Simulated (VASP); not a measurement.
# CoSi2 (Fm-3m) in VASP: further runs, part 2 of 2

VASP 6.6.1. The steps go on from the part before.

**5. Single point, PBE, non-collinear spin, zero start, spin-orbit coupling**

INCAR

```
PREC = Accurate
ENCUT = 600
EDIFF = 1E-6
ISMEAR = -1
SIGMA = 0.1
LREAL = False
LASPH = True
NELM = 200
ALGO = Normal
ISIF = 2
LWAVE = False
LCHARG = True
LNONCOLLINEAR = True
MAGMOM = 0 0 0 0 0 0 0 0 0
LORBIT = 11
LSORBIT = True
GGA_COMPAT = False
LORBMOM = True
LMAXMIX = 4
GGA = PE
LVHAR = True
NBANDS = 30
```

KPOINTS

```
regular mesh
0
Gamma
  7 7 7
```

POSCAR

```
CoSi2
1.0
    0.0000000000      2.6564200000      2.6564200000
    2.6564200000      0.0000000000      2.6564200000
    2.6564200000      2.6564200000      0.0000000000
Co Si
1 2
Direct
    0.0000000000      0.0000000000      0.0000000000
    0.7500000000      0.7500000000      0.7500000000
    0.2500000000      0.2500000000      0.2500000000
```

Potentials or basis: VASP PAW PBE potentials, release 64 (Co, Si).

Command:

```sh
$ cat potpaw_PBE.64/Co/POTCAR potpaw_PBE.64/Si/POTCAR > POTCAR
$ mpirun -np 1 vasp_ncl > vasp.out
```

OUTCAR:

```text
PREC = Accurate
   ENCUT = 600
   EDIFF = 1E-6
   ISMEAR = -1
   LREAL = False
   LASPH = True
   NELM = 200
   ISIF = 2
   LNONCOLLINEAR = True
   LORBIT = 11
   LSORBIT = True
   GGA = PE

 ion  position               nearest neighbor table
   1  0.000  0.000  0.000-   2 2.30   2 2.30   2 2.30   2 2.30   3 2.30   3 2.30   3 2.30   3 2.30

   2  0.750  0.750  0.750-   1 2.30   1 2.30   1 2.30   1 2.30   3 2.66   3 2.66   3 2.66   3 2.66
                             3 2.66   3 2.66
   3  0.250  0.250  0.250-   1 2.30   1 2.30   1 2.30   1 2.30   2 2.66   2 2.66   2 2.66   2 2.66
                             2 2.66   2 2.66

  LATTYP: Found a face centered cubic cell.
 ALAT       =     5.3128400000

  Lattice vectors:

 A1 = (   0.0000000000,   2.6564200000,   2.6564200000)
 A2 = (   2.6564200000,   0.0000000000,   2.6564200000)
 A3 = (   2.6564200000,   2.6564200000,   0.0000000000)

Analysis of symmetry for initial positions (statically):
=====================================================================
 Subroutine PRICEL returns:
 Original cell was already a primitive cell.

 Routine SETGRP: Setting up the symmetry group for a
 face centered cubic supercell.

 Subroutine GETGRP returns: Found 48 space group operations
 (whereof 48 operations were pure point group operations)
 out of a pool of 48 trial point group operations.

The static configuration has the point symmetry O_h .

Analysis of symmetry for dynamics (positions and initial velocities):
=====================================================================
 Subroutine PRICEL returns:
 Original cell was already a primitive cell.

 Routine SETGRP: Setting up the symmetry group for a
 face centered cubic supercell.

 Subroutine GETGRP returns: Found 48 space group operations
 (whereof 48 operations were pure point group operations)
 out of a pool of 48 trial point group operations.

The dynamic configuration has the point symmetry O_h .
[... 845 lines left out ...]
 ----------------------------------------
  1         0.000  -0.000  -0.000
  2         0.000   0.000   0.000
  3         0.000   0.000   0.000
 ----------------------------------------
            0.000  -0.000   0.000

 orbital moment (y)

 # of ion     p       d       tot
 ----------------------------------------
  1         0.000   0.000   0.000
  2         0.000   0.000   0.000
  3         0.000   0.000   0.000
 ----------------------------------------
            0.000   0.000   0.000

 orbital moment (z)

 # of ion     p       d       tot
 ----------------------------------------
  1         0.000   0.000   0.000
  2         0.000   0.000   0.000
  3         0.000   0.000   0.000
 ----------------------------------------
            0.000   0.000   0.000

 Spin-Orbit-Coupling matrix elements

 Ion:    1  E_soc:     -0.0128969
 l=   1
     0.0000000    -0.0004551    -0.0004551
    -0.0004551     0.0000000    -0.0004551
    -0.0004551    -0.0004551     0.0000000
 l=   2
     0.0000000    -0.0003211     0.0000000    -0.0003211    -0.0013733
    -0.0003211     0.0000000    -0.0010300    -0.0003211    -0.0003433
     0.0000000    -0.0010300     0.0000000    -0.0010300     0.0000000
    -0.0003211    -0.0003211    -0.0010300     0.0000000    -0.0003433
    -0.0013733    -0.0003433     0.0000000    -0.0003433     0.0000000
 l=   3
     0.0000000     0.0000000     0.0000000     0.0000000     0.0000000     0.0000000     0.0000000
     0.0000000     0.0000000     0.0000000     0.0000000     0.0000000     0.0000000     0.0000000
     0.0000000     0.0000000     0.0000000     0.0000000     0.0000000     0.0000000     0.0000000
     0.0000000     0.0000000     0.0000000     0.0000000     0.0000000     0.0000000     0.0000000
[... 29 lines left out ...]
 l=   2
     0.0000000     0.0000000     0.0000000     0.0000000     0.0000000
     0.0000000     0.0000000     0.0000000     0.0000000     0.0000000
     0.0000000     0.0000000     0.0000000     0.0000000     0.0000000
     0.0000000     0.0000000     0.0000000     0.0000000     0.0000000
     0.0000000     0.0000000     0.0000000     0.0000000     0.0000000
 l=   3
     0.0000000     0.0000000     0.0000000     0.0000000     0.0000000     0.0000000     0.0000000
     0.0000000     0.0000000     0.0000000     0.0000000     0.0000000     0.0000000     0.0000000
     0.0000000     0.0000000     0.0000000     0.0000000     0.0000000     0.0000000     0.0000000
     0.0000000     0.0000000     0.0000000     0.0000000     0.0000000     0.0000000     0.0000000
     0.0000000     0.0000000     0.0000000     0.0000000     0.0000000     0.0000000     0.0000000
     0.0000000     0.0000000     0.0000000     0.0000000     0.0000000     0.0000000     0.0000000
     0.0000000     0.0000000     0.0000000     0.0000000     0.0000000     0.0000000     0.0000000

 total charge

# of ion       s       p       d       tot
------------------------------------------
    1        0.554   0.751   7.616   8.921
    2        0.716   0.890   0.000   1.606
    3        0.716   0.890   0.000   1.606
--------------------------------------------------
tot          1.986   2.532   7.616  12.134

 magnetization (x)

# of ion       s       p       d       tot
------------------------------------------
    1        0.000   0.000   0.000   0.000
    2        0.000   0.000   0.000   0.000
    3        0.000   0.000   0.000   0.000
--------------------------------------------------
tot          0.000   0.000   0.000   0.000

 magnetization (y)

# of ion       s       p       d       tot
------------------------------------------
    1       -0.000  -0.000   0.000  -0.000
    2        0.000   0.000   0.000   0.000
    3        0.000   0.000   0.000   0.000
--------------------------------------------------
tot         -0.000  -0.000   0.000  -0.000

 magnetization (z)

# of ion       s       p       d       tot
------------------------------------------
    1        0.000   0.000  -0.000  -0.000
    2        0.000  -0.000   0.000  -0.000
    3        0.000  -0.000   0.000  -0.000
--------------------------------------------------
tot          0.000  -0.000  -0.000  -0.000
```

Wall time 72 s (1 thread of Intel Xeon 8481C, shared host); peak memory 0.29 GiB.

What came out:

| Item | Value |
| --- | --- |
| Free energy | -19.3115 eV |
| Pressure | 4.9 GPa |
| Net moment | 0.00 μB per cell |
| Valence electrons inside the program's atomic spheres | Co 8.92; Si 1.61 |

Moments on the atoms (μB; x, y, z):
```
Co  0.00 0.00 0.00
Si  0.00 0.00 0.00
Si  0.00 0.00 0.00
```

Caveat: the cell stands under pressure.

**6. The runs side by side**

| level | potentials or basis | spin | gap on the mesh (eV) | pressure (GPa) |
| --- | --- | --- | --- | --- |
| LDA | VASP PAW LDA potentials, release 64 (Co, Si) | off | none | -4.1 |
| PBE | VASP PAW PBE potentials, release 64 (Co, Si) | off | none | 4.9 |
| PBE | VASP PAW PBE potentials, release 64 (Co, Si) | non-collinear, zero start, SOC | - | 4.9 |

Alike in all rows: task single point; cell as given; k mesh 7 × 7 × 7; cutoff (eV) 600; smearing fermi-dirac 0.1 eV.

Caveats: an odd number of electrons without spin polarisation forces a metal (at least some runs); a magnetic or distorted state may lie lower (at least some runs); the cell stands under pressure (at least some runs); the cell stands under tension (at least some runs).

Absolute energies hang on the potentials; compare differences alone.
